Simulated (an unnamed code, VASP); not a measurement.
# Al3GaAs4: VASP beside the unnamed code

Contents of INCAR:

```
SYSTEM = Al3GaAs4
PREC = Accurate
ENCUT = 600
EDIFF = 1E-7
ISMEAR = 0
SIGMA = 0.1
LREAL = .FALSE.
LASPH = .TRUE.
NELM = 60
ALGO = Normal
ISIF = 3
LWAVE = .FALSE.
LCHARG = .FALSE.
GGA = PE
IBRION = 2
NSW = 90
EDIFFG = -0.04
```

Contents of KPOINTS:

```
Automatic mesh
0
G
  4 4 4
  0 0 0
```

POSCAR

```
Al3GaAs4
1.0
   -2.7194347700      2.7194347700      5.4388695300
    2.7194347700     -2.7194347700      5.4388695300
    2.7194347700      2.7194347700     -5.4388695300
Al Ga As
3 1 4
Direct
    0.0000000000      0.0000000000      0.0000000000
    0.2500000000      0.7500000000      0.5000000000
    0.7500000000      0.2500000000      0.5000000000
    0.5000000000      0.5000000000      0.0000000000
    0.1250000000      0.1250000000      0.5000000000
    0.3750000000      0.8750000000      0.0000000000
    0.6250000000      0.6250000000      0.5000000000
    0.8750000000      0.3750000000      0.0000000000
```

Input for the unnamed code:

```yaml
crystal:
  lattice:
    - [-2.71943477, 2.71943477, 5.43886953]
    - [2.71943477, -2.71943477, 5.43886953]
    - [2.71943477, 2.71943477, -5.43886953]
  atoms:
    - { symbol: Al, position: [0.0, 0.0, 0.0] }
    - { symbol: Al, position: [0.25, 0.75, 0.5] }
    - { symbol: Al, position: [0.75, 0.25, 0.5] }
    - { symbol: Ga, position: [0.5, 0.5, 0.0] }
    - { symbol: As, position: [0.125, 0.125, 0.5] }
    - { symbol: As, position: [0.375, 0.875, 0.0] }
    - { symbol: As, position: [0.625, 0.625, 0.5] }
    - { symbol: As, position: [0.875, 0.375, 0.0] }
basis:
  ecutwfc: 420
kpoints:
  mp_grid: { grid: [4, 4, 4] }
hamiltonian:
  xc: pbe
scf:
  occupations: { method: gaussian, width: 0.1 }
  lower_state_search: "off"
output:
  forces: true
  stress: true
  eigenvalues: true
relax:
  adjacent_minimum: "off"
  f_tol: 0.04
  max_steps: 70
  cell: { stress_tol: 0.4 }
```

Alike in both runs: task relaxation of cell and atoms; functional PBE; k mesh 4 × 4 × 4; occupations gaussian, width 0.1 eV; no spin polarisation.

```csv
,VASP,unnamed code
version,VASP 6.6.1,unnamed code
potentials or method,"VASP PAW PBE potentials, release 64 (Al, Ga_d, As)","scalar-relativistic, plane waves, PAW"
plane-wave cutoff (eV),600,420
valence electrons in the cell,42,82
```

The unnamed code gave:

| Quantity | Value |
| --- | --- |
| gap on the k mesh at the Fermi level, each at its own relaxed structure (eV) | 1.34 |
| relaxed volume (Å³/atom) | 23.51 |
| relaxed length of the cell vector where the two differ most in proportion (Å) | 7.017 |

Problem. Which values does VASP return?

Solution. gap on the k mesh at the Fermi level, each at its own relaxed structure (eV): 1.34; relaxed volume (Å³/atom): 23.53; relaxed length of the cell vector where the two differ most in proportion (Å): 7.019.

VASP's potentials hold 42 valence electrons a cell and the unnamed code's 82, so a difference there can come from the potentials and not from the codes.

Noted on VASP's run: the volume moved by over 15 %.

How long it took:

|  | VASP | unnamed code |
| --- | --- | --- |
| wall time | not given | 59 s |
| run on | 1 core | 1 thread |
| processor | Intel Xeon Platinum 8559C (Emerald Rapids) | Arm Neoverse V1 |
| launch command | `mpirun -np 1 vasp_std > vasp.out` | `dft run input.yaml --threads 1 --pin off --max-ram 2560MiB --backend cpu --events-out ev --progress --plain --runs-dir out` |

Each run was timed once on a shared host, so it is rough. The unnamed code's time covers its whole relaxation, of 5 steps. The unnamed code was a development build. These times show the scale of the cost.
